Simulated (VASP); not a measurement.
Write the native input for VASP 6.6.1 that does the following.

| Item | Value |
| --- | --- |
| Task | single point |
| Functional | PBEsol |
| Potentials or basis | VASP PAW PBE potentials, release 64 (Hf_pv) |
| Cutoff | 520 eV |
| k mesh | 15 × 14 × 15 |
| Occupations | gaussian, width 0.1 eV |
| Spin | no spin polarisation |
| Dipole correction | no |
| Further INCAR settings | ALGO = Fast; EDIFF = 1e-06; NBANDS = 11; ISYM = 0 |

The structure of Hf lies in POSCAR:

```
Hf
1.0
    0.0000000000      2.2487712000      2.2487712000
    2.1599712000      0.0888000000      2.1599712000
    2.2487712000      2.2487712000      0.0000000000
Hf
1
Direct
    0.0000000000      0.0000000000      0.0000000000
```

This cell differs from its parent crystal: strained.

One way to write it, as run:

INCAR

```
SYSTEM = Hf
  ALGO = Fast
  EDIFF = 1E-6
  ENCUT = 520
  GGA = PS
  ISIF = 2
  ISMEAR = 0
  ISYM = 0
  LASPH = .True.
  LCHARG = .False.
  LREAL = .False.
  LWAVE = .False.
  NBANDS = 11
  NELM = 60
  PREC = Accurate
  SIGMA = 0.1
```

KPOINTS

```
k-points
0
Gamma
  15 14 15
  0 0 0
```

Potentials or basis: VASP PAW PBE potentials, release 64 (Hf_pv).

Launch:

```bash
$ cat potpaw_PBE.64/Hf_pv/POTCAR > POTCAR
$ mpirun -np 1 vasp_std > vasp.out
```

Results of the run:

The pressure is 0.7 GPa and the band gap on the k mesh is zero (bands 5 and 6 overlap by 1.83 eV).

Caveat: the cell differs from its parent crystal (strained); the PAW data sets were made with another functional, which shifts forces and pressure a little; spin-orbit coupling is left out, which moves the levels of the heavy elements.

It took 2.7 min on 1 thread of Intel(R) Xeon(R) Platinum 8488C (Sapphire Rapids), on a shared host, peak memory 0.46 GiB.
